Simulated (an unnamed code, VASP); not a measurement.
Ag: VASP beside the unnamed code

```
CELL_PARAMETERS angstrom
0.02043 2.05332 2.05332
2.05332 0.02043 2.05332
2.05332 2.05332 0.02043
ATOMIC_POSITIONS crystal
Ag 0.00000 0.00000 0.00000
```

Change from the starting cell: equal xy, yz and zx shear strains of +1 %, crystal datasets.

Alike in both runs: task electric field gradients; functional LDA; k mesh 15 × 15 × 15; occupations fermi-dirac, width 0.05 eV; no spin polarisation.

|  | VASP | unnamed code |
| --- | --- | --- |
| version | VASP 6.6.1 | unnamed code |
| potentials or method | VASP PAW LDA potentials, release 64 (Ag), cutoff 520 eV | all-electron PAW with datasets made for the crystal, scalar-relativistic |

The unnamed code gave:

```
pressure (GPa)                                                : -7.4
traceless stress, the component that is largest in VASP (GPa) : -0.20
size of Vzz on the site where it differs most (V/Å²)          : 1.5
```

Q: What did VASP give for the same quantities?

A: Pressure (GPa): -7.3; traceless stress, the component that is largest in VASP (GPa): -0.20; size of Vzz on the site where it differs most (V/Å²): 0.3.

LDA's correlation is that of Perdew and Zunger in VASP and of Perdew and Wang (1992) in the unnamed code. The unnamed code ran all-electron here, and VASP with PAW potentials.

Run times:

|  | VASP | unnamed code |
| --- | --- | --- |
| wall time | not given | 10 s |
| run on | 1 core | 1 thread |
| processor | Intel Xeon Platinum 8259CL (Skylake/Cascade Lake) | Arm Neoverse V2 |
| launch command | `mpirun -np 1 vasp_std > vasp.out` | `dft run input.yaml --threads 1 --pin off --max-ram 3072MiB --backend cpu --events-out ev --progress --plain --runs-dir out` |

Each time is that of a single run on a shared host, so it is rough. A time includes anything else that the run computed. The unnamed code was a development build.
